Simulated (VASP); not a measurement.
Crystal: C3N4.

```
CELL_PARAMETERS angstrom
2.35383 1.35899 3.36605
-2.35383 1.35899 3.36605
0.00000 -2.71797 3.36605
ATOMIC_POSITIONS crystal
C 0.49031 0.49031 0.01886
C 0.49031 0.01886 0.49031
C 0.01886 0.49031 0.49031
N 0.66045 0.16970 0.16970
N 0.16970 0.16970 0.66045
N 0.66568 0.66568 0.66568
N 0.16970 0.66045 0.16970
```

```yaml
Program: VASP 6.6.1
Task: relaxation of shape and atoms at fixed volume
Functional: PBEsol
Potentials_or_basis: VASP PAW PBE potentials, release 64 (C, N)
Cutoff: 600 eV
k_mesh: 6 × 6 × 6
Occupations: gaussian, width 0.02 eV
Spin: no spin polarisation
```

At the start: pressure 8.5 GPa; volume 9.23 Å³/atom.

Question: How do energy, volume and symmetry change on relaxing?

Answer: Over 7 steps the energy falls by 8.3 meV/atom; space group R3m (No. 160, to 0.1 Å) before and after.

The path:
```tsv
step	energy change (eV)	largest force (eV/Å)	pressure (GPa)	volume (Å³)
1	0.0000	0.6628	8.52	64.60
2	0.1001	1.8749	-6.88	64.60
3	-0.0380	0.3826	2.93	64.60
4	-0.0521	0.3775	-0.17	64.60
5	-0.0532	0.3067	0.48	64.60
6	-0.0544	0.2748	-0.43	64.60
7	-0.0579	0.0063	-0.01	64.60
```

Final structure:
```
CELL_PARAMETERS angstrom
2.37890 1.37346 3.29548
-2.37890 1.37346 3.29548
0.00000 -2.74692 3.29548
ATOMIC_POSITIONS crystal
C 0.49044 0.49044 0.01861
C 0.49044 0.01861 0.49044
C 0.01861 0.49044 0.49044
N 0.66060 0.16964 0.16964
N 0.16964 0.16964 0.66060
N 0.66563 0.66563 0.66563
N 0.16964 0.66060 0.16964
```

Caveat: the PAW data sets were made with another functional, which shifts forces and pressure a little.

Timing: the PBEsol cell relaxation behind this (7 atoms in its input) took 2.2 min on one MPI rank of AMD EPYC 9R45 (Zen 5). The command was `mpirun -np 1 vasp_std > vasp.out`. The host was shared with other jobs.
